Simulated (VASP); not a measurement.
Write the native input for VASP 6.6.1 that does the following.

```
Task                   : single point
Functional             : PBE
Potentials or basis    : VASP PAW PBE potentials, release 64 (B, P)
Cutoff                 : 500 eV
k mesh                 : 6 × 6 × 6, shifted
Occupations            : gaussian, width 0.01 eV
Spin                   : no spin polarisation
Dipole correction      : no
Further INCAR settings : ALGO = Normal; EDIFF = 1e-06; NBANDS = 11; ISYM = 0
```

The structure of BP lies in POSCAR:

```
BP
1.0
    0.0000000000      2.2740492033      2.2740492033
    2.2740492033      0.0000000000      2.2740492033
    2.2740492033      2.2740492033      0.0000000000
B P
1 1
Direct
    0.0000000000      0.0000000000      0.0000000000
    0.7500000000      0.7500000000      0.7500000000
```

One way to write it, as run:

INCAR

```
ALGO = Normal
EDIFF = 1E-6
ENCUT = 500
GGA = PE
GGA_COMPAT = F
ISIF = 2
ISMEAR = 0
ISYM = 0
LASPH = T
LCHARG = T
LELF = T
LREAL = F
LVHAR = T
LWAVE = F
NBANDS = 11
NELM = 120
PREC = Accurate
SIGMA = 0.01
```

KPOINTS

```
Automatic mesh
0
Gamma
  6 6 6
  0.5 0.5 0.5
```

Potentials or basis: VASP PAW PBE potentials, release 64 (B, P).

Command:

```bash
$ cat potpaw_PBE.64/B/POTCAR potpaw_PBE.64/P/POTCAR > POTCAR
$ mpirun -np 1 vasp_std > vasp.out
```

It gave:

```
Pressure               : -0.2 GPa
Band gap on the k mesh : 1.75 eV (least direct gap 3.89 eV)
```

Caveat: a shifted mesh leaves out Γ, where band edges can lie.

Run time: 53 s on 1 thread of Intel(R) Xeon(R) Processor (Emerald Rapids) (shared host), peak memory 0.21 GiB.
